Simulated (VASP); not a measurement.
Here is a VASP 6.6.1 calculation.

Contents of INCAR:

```
PREC = Accurate ; ENCUT = 400
EDIFF = 1E-6 ; ISMEAR = 0
SIGMA = 0.03 ; LREAL = False
LASPH = True ; NELM = 120
ALGO = Normal ; ISIF = 2
LWAVE = False ; LCHARG = False
LDIPOL = True ; IDIPOL = 3
DIPOL = 0.5 0.5 0.285 ; GGA = PS
IVDW = 13 ; NBANDS = 20
GGA_COMPAT = False ; NELMDL = -8
```

KPOINTS

```
Automatic mesh
0
Gamma
  12 12 1
```

File POSCAR:

```
MoS2
1.0
    3.1251695778      0.0000000000      0.0000000000
   -1.5625847889      2.7064762455      0.0000000000
    0.0000000000      0.0000000000     30.0399999981
S Mo
2 1
Direct
    0.6666666667      0.3333333333      0.2329752660
    0.6666666667      0.3333333333      0.3369315250
    0.3333333333      0.6666666667      0.2849533955
```

Potentials or basis: VASP PAW PBE potentials, release 64 (S, Mo_sv).

Command:

```bash
$ cat potpaw_PBE.64/S/POTCAR potpaw_PBE.64/Mo_sv/POTCAR > POTCAR
$ mpirun -np 1 vasp_std > vasp.out
```

Task: What does it give for the dispersion energy per atom?

Result: -0.171 eV.

Task: Predict the band gap on the k mesh.

Result: 1.87 eV.

Forces on the atoms (eV/Å):
```
S    0.000  0.000  0.002
S    0.000  0.000 -0.002
Mo   0.000  0.000  0.000
```

Caveat: the PAW data sets were made with another functional, which shifts forces and pressure a little.

The PBEsol+D4 single point behind this (3 atoms in its input) took 1.9 min (wall time) on one MPI rank of Intel Xeon 8481C. The host was shared with other jobs, which can slow a run.
